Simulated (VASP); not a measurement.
A run of VASP 6.6.1 is set up as follows.

The input INCAR:

```
SYSTEM = AlCo
ALGO = Normal
EDIFF = 1E-6
ENCUT = 520
GGA = PE
ISIF = 2
ISMEAR = -1
LASPH = .True.
LCHARG = .False.
LREAL = .False.
LWAVE = .False.
NBANDS = 13
NELM = 100
PREC = Accurate
SIGMA = 0.1
```

The input KPOINTS:

```
k-points
0
Gamma
  14 14 14
  0 0 0
```

File POSCAR:

```
AlCo
1.0
    2.8526159840      0.0000000000      0.0000000000
    0.0000000000      2.8526159840      0.0000000000
    0.0000000000      0.0000000000      2.8526159840
Co Al
1 1
Direct
    0.0000000000      0.0000000000      0.0000000000
    0.5000000000      0.5000000000      0.5000000000
```

Potentials or basis: VASP PAW PBE potentials, release 64 (Co, Al).

Launch:

```sh
$ cat potpaw_PBE.64/Co/POTCAR potpaw_PBE.64/Al/POTCAR > POTCAR
$ mpirun -np 1 vasp_std > vasp.out
```

Problem. Predict the pressure.

Solution. 0.0 GPa.

Problem. Predict the band gap on the k mesh.

Solution. Zero (bands 6 and 7 overlap by 2.63 eV).

Caveat: the run has no spin polarisation. Spin polarisation is off, so any magnetic state and its effect on volume and gap are missing.

Cost: the PBE single point behind this (2 atoms in its input) took 24 s on one MPI rank of Intel Xeon 8259CL. The host was shared with other jobs.
